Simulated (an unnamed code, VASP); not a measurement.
One calculation of FeCo3, two programs

Contents of INCAR:

```
SYSTEM = FeCo3
ALGO = All ; EDIFF = 1E-6
ENCUT = 540 ; GGA = PE
GGA_COMPAT = .FALSE. ; ISEARCH = 1
ISIF = 2 ; ISMEAR = 0
ISPIN = 2 ; KPAR = 4
LASPH = .TRUE. ; LCHARG = .TRUE.
LMAXMIX = 4 ; LORBIT = 11
LREAL = .FALSE. ; LVHAR = .TRUE.
LWAVE = .FALSE. ; MAGMOM = 4 3 3 -3
NBANDS = 30 ; NELM = 300
PREC = Accurate ; SIGMA = 0.1
```

KPOINTS

```
k-points
0
G
  6 6 2
  0 0 0
```

Contents of POSCAR:

```
FeCo3
1.0
    2.4980250200      0.0000000000      0.0000000000
   -1.2490125100      2.1633531300      0.0000000000
    0.0000000000      0.0000000000      7.9047207400
Fe Co
1 3
Direct
    0.3333333300      0.6666666700      0.5000000000
    0.3333333300      0.6666666700      0.0000000000
    0.6666666700      0.3333333300      0.2500000000
    0.6666666700      0.3333333300      0.7500000000
```

Input for the unnamed code:

```yaml
crystal:
  lattice:
    - [2.49802502, 0.0, 0.0]
    - [-1.24901251, 2.16335313, 0.0]
    - [0.0, 0.0, 7.90472074]
  atoms:
    - { symbol: Fe, position: [0.33333333, 0.66666667, 0.5], spin: 4.0 }
    - { symbol: Co, position: [0.33333333, 0.66666667, 0.0], spin: 3.0 }
    - { symbol: Co, position: [0.66666667, 0.33333333, 0.25], spin: 3.0 }
    - { symbol: Co, position: [0.66666667, 0.33333333, 0.75], spin: -3.0 }
basis:
  ecutwfc: 420
kpoints:
  mp_grid: { grid: [6, 6, 2] }
hamiltonian:
  xc: pbe
scf:
  occupations: { method: gaussian, width: 0.1 }
  lower_state_search: "off"
output:
  forces: true
  stress: true
  eigenvalues: true
  populations: true
magnetization:
  spin_polarized: true
```

Alike in both runs: task single point; functional PBE; k mesh 6 × 6 × 2; occupations gaussian, width 0.1 eV; collinear spin.

|  | VASP | unnamed code |
| --- | --- | --- |
| version | VASP 6.6.1 | unnamed code |
| potentials or method | VASP PAW PBE potentials, release 64 (Fe, Co) | scalar-relativistic, plane waves, PAW |
| plane-wave cutoff (eV) | 540 | 420 |
| valence electrons in the cell | 35 | 67 |

|  | VASP | unnamed code | unnamed code less VASP |
| --- | --- | --- | --- |
| gap on the k mesh at the Fermi level (eV) | none | none | - |
| pressure (GPa) | 6.7 | 7.2 | +0.46 |
| traceless stress, the component that is largest in VASP (GPa) | 6.38 | 6.67 | +0.283 |
| rms of the force components (eV/Å) | 0.199 | 0.194 | -0.0046 |
| net moment per atom (μB) | 1.73 | 1.72 | -0.007 |
| size of the moment on the site where the two differ most (μB) | 1.59 | 1.66 | +0.063 |

Site moments also hang on the region over which each program counts them. Atom by atom the forces differ by 0.005 eV/Å (rms over components). A gap of «none» marks a metal or a gap that the smearing closes. The functional is the same, so the differences come from potentials, cutoffs and numerics. VASP's potentials hold 35 valence electrons a cell and the unnamed code's 67, so a difference there can come from the potentials and not from the codes. The unnamed code's warnings: seeded moment not kept.

The k mesh is coarse, so the values compare programs but aren't converged.

Cost of the runs:

- unnamed code: 7.4 s of wall time on 4 threads of an Intel Xeon at 2.7 GHz, started by `dft run input.yaml --threads 4 --pin off --max-ram 8192MiB --backend cpu --events-out ev --progress --plain --runs-dir out`.

Each time is that of a single run on a shared host, so it is rough. A run may also have computed things that aren't shown. The unnamed code was a development build.
